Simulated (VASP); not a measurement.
## SiRuCl: single point with PBE

The system is SiRuCl.

```
CELL_PARAMETERS angstrom
3.97844 0.00000 0.00000
0.00000 3.97844 0.00000
0.00000 0.00000 7.23530
ATOMIC_POSITIONS crystal
Si 0.50000 0.00000 0.23817
Si 0.00000 0.50000 0.76183
Ru 0.00000 0.50000 0.46916
Ru 0.50000 0.00000 0.53084
Cl 0.50000 0.50000 0.00000
Cl 0.00000 0.00000 0.00000
```

The cell was built from a structure type or drawn by symmetry, and may not be a known phase.

```
Program             : VASP 6.6.1
Task                : single point
Functional          : PBE
Potentials or basis : VASP PAW PBE potentials, release 64 (Si, Ru_pv, Cl)
Cutoff              : 520 eV
k mesh              : 4 × 4 × 4
Occupations         : gaussian, width 0.1 eV
Spin                : collinear spin, ferromagnetic start
Starting moments    : [0.0, 0.0, 1.0, 1.0, 0.0, 0.0] μB
```

| Item | Value |
| --- | --- |
| Pressure | 0.1 GPa |
| Largest force | 0.086 eV/Å |
| Band gap on the k mesh | zero (filled and empty bands overlap) |
| Net moment | 0.00 μB per cell |
| Valence electrons inside the program's atomic spheres | Si 1.52; Ru 12.56; Cl 5.10 |

Forces on the atoms (eV/Å):
```
Si   0.000  0.000 -0.060
Si   0.000  0.000  0.060
Ru   0.000  0.000 -0.086
Ru   0.000  0.000  0.086
Cl   0.000  0.000  0.000
Cl   0.000  0.000  0.000
```

Stress tensor (GPa, compression positive):
```
-0.06  0.00  0.00
 0.00 -0.06  0.00
 0.00  0.00  0.46
```

Levels at points of the mesh, in eV from the Fermi level:
Spin up:
```csv
k point,band 23,band 24,band 25,band 26,band 27,band 28
"(0.00, 0.00, 0.00)",-0.71,-0.39,-0.02,0.34,0.77,1.77
"(0.50, 0.00, 0.00)",-0.61,-0.61,-0.49,-0.49,0.80,0.80
"(0.50, 0.50, 0.00)",-1.24,-1.24,-0.43,-0.43,-0.06,-0.06
"(0.00, 0.00, 0.50)",-0.70,-0.70,-0.40,0.75,0.84,0.84
"(0.50, 0.00, 0.50)",-0.59,-0.59,-0.55,-0.55,0.70,0.70
"(0.50, 0.50, 0.50)",-0.43,-0.43,-0.22,-0.22,0.69,0.69
```
Spin down:
| k point | band 23 | band 24 | band 25 | band 26 | band 27 | band 28 |
| --- | --- | --- | --- | --- | --- | --- |
| (0.00, 0.00, 0.00) | -0.71 | -0.39 | -0.02 | 0.34 | 0.77 | 1.77 |
| (0.50, 0.00, 0.00) | -0.61 | -0.61 | -0.49 | -0.49 | 0.80 | 0.80 |
| (0.50, 0.50, 0.00) | -1.24 | -1.24 | -0.43 | -0.43 | -0.06 | -0.06 |
| (0.00, 0.00, 0.50) | -0.70 | -0.70 | -0.40 | 0.75 | 0.84 | 0.84 |
| (0.50, 0.00, 0.50) | -0.59 | -0.59 | -0.55 | -0.55 | 0.70 | 0.70 |
| (0.50, 0.50, 0.50) | -0.43 | -0.43 | -0.22 | -0.22 | 0.69 | 0.69 |

Wall time 2.9 min on 1 thread of Intel(R) Xeon(R) Platinum 8259CL CPU @ 2.50GHz (Skylake/Cascade Lake) (shared host), peak memory 0.31 GiB.

Caveat: the k points lie up to 0.39 Å⁻¹ apart, too coarse for converged energies and pressures of a metal.
